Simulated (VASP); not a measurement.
## As: single point with LDA

The system is As.

```
CELL_PARAMETERS angstrom
2.61356 0.00000 0.00000
0.00000 2.61356 0.00000
0.00000 0.00000 2.89336
ATOMIC_POSITIONS crystal
As 0.50000 0.50000 0.50000
```

| Property | Result |
| --- | --- |
| Program | VASP 6.6.1 |
| Task | single point |
| Functional | LDA |
| Potentials or basis | VASP PAW LDA potentials, release 64 (As) |
| Cutoff | 500 eV |
| k mesh | 13 × 13 × 13 |
| Occupations | fermi-dirac, width 0.05 eV |
| Spin | no spin polarisation |
| Dipole correction | no |
| Further INCAR settings | ALGO = Normal; EDIFF = 1e-06; NBANDS = 8 |

```json
{
  "Pressure": "-1.2 GPa",
  "Band gap on the k mesh": "zero (an odd number of electrons rules out a gap without spin polarisation)"
}
```

Stress tensor (GPa, compression positive):
```
  4.07   0.00   0.00
  0.00   4.07   0.00
  0.00   0.00 -11.81
```

Levels at points of the mesh, in eV from the Fermi level:
```csv
k point,band 1,band 2,band 3,band 4,band 5,band 6
"(0.00, 0.00, 0.00)",-15.07,1.95,5.24,5.24,7.00,9.36
```

It took 11 s on 1 thread of AMD EPYC 7R13 Processor (Zen 3), on a shared host, peak memory 0.1 GiB.

Caveat: the stress differs along the axes, from -12 to 4 GPa; an odd number of electrons without spin polarisation forces a metal; a magnetic or distorted state may lie lower.
